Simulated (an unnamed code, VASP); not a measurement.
This is a calculation of HgTe for the unnamed code.

The input input.yaml:

```yaml
crystal:
  lattice:
    - [2.992518, -3.466929, 0.0]
    - [2.992518, 3.466929, 0.0]
    - [0.0, 0.0, 5.798157]
  atoms:
    - { symbol: Hg, position: [0.649888, 0.352211, 0.249623] }
    - { symbol: Hg, position: [0.340301, 0.657659, 0.754835] }
    - { symbol: Te, position: [0.217192, 0.786952, 0.256025] }
    - { symbol: Te, position: [0.792227, 0.226568, 0.752987] }
kpoints:
  mp_grid: { grid: [6, 6, 5] }
scf:
  occupations: { method: fermi_dirac, width: 0.05 }
hamiltonian:
  xc: pbesol
  pseudopotentials: { kind: all_electron, lapw: { basis_error: 0.001 } }
output:
  forces: true
  stress: true
  eigenvalues: true
  populations: true
```

Potentials or basis: all-electron LAPW, scalar-relativistic.

The run is started by

```console
$ dft run input.yaml --threads 2 --pin off --max-ram 8192MiB --backend cpu --events-out ev --progress --plain --runs-dir out
```

Set up the same calculation for VASP 6.6.1. Potentials there: VASP PAW PBE potentials, release 64 (Hg, Te).

As run (the cutoff follows the program's own potentials):

INCAR

```
SYSTEM = HgTe
PREC = Accurate
ENCUT = 520
EDIFF = 1E-6
ISMEAR = -1
SIGMA = 0.05
LREAL = .FALSE.
LASPH = .TRUE.
NELM = 100
ALGO = Normal
ISIF = 2
LWAVE = .FALSE.
LCHARG = .FALSE.
GGA = PS
NBANDS = 26
```

The input KPOINTS:

```
regular mesh
0
G
  6 6 5
  0 0 0
```

File POSCAR:

```
HgTe
1.0
    2.9925180000     -3.4669290000      0.0000000000
    2.9925180000      3.4669290000      0.0000000000
    0.0000000000      0.0000000000      5.7981570000
Hg Te
2 2
Direct
    0.6498880000      0.3522110000      0.2496230000
    0.3403010000      0.6576590000      0.7548350000
    0.2171920000      0.7869520000      0.2560250000
    0.7922270000      0.2265680000      0.7529870000
```

Potentials or basis: VASP PAW PBE potentials, release 64 (Hg, Te).

Run with:

```sh
$ cat potpaw_PBE.64/Hg/POTCAR potpaw_PBE.64/Te/POTCAR > POTCAR
$ mpirun -np 1 vasp_std > vasp.out
```

Both were run:

|  | VASP | unnamed code | unnamed code less VASP |
| --- | --- | --- | --- |
| gap on the k mesh at the Fermi level (eV) | none | none | - |
| pressure (GPa) | -3.2 | -3.3 | -0.11 |
| traceless stress, the component that is largest in VASP (GPa) | 0.57 | 0.59 | +0.022 |
| rms of the force components (eV/Å) | 0.098 | 0.101 | +0.0029 |

VASP's potentials were made for PBE, not for PBEsol. Atom by atom the forces differ by 0.006 eV/Å (rms over components). A gap of «none» marks a metal or a gap that the smearing closes. The unnamed code ran all-electron here, and VASP with PAW potentials.

Neither program's run includes spin-orbit coupling.

Cost of the runs:

- unnamed code: 117 s of wall time on 2 threads of an Arm Neoverse V2, started by `dft run input.yaml --threads 2 --pin off --max-ram 8192MiB --backend cpu --events-out ev --progress --plain --runs-dir out`.

Each time is that of a single run on a shared host, so it is rough. A time includes anything else that the run computed. The unnamed code was a development build.
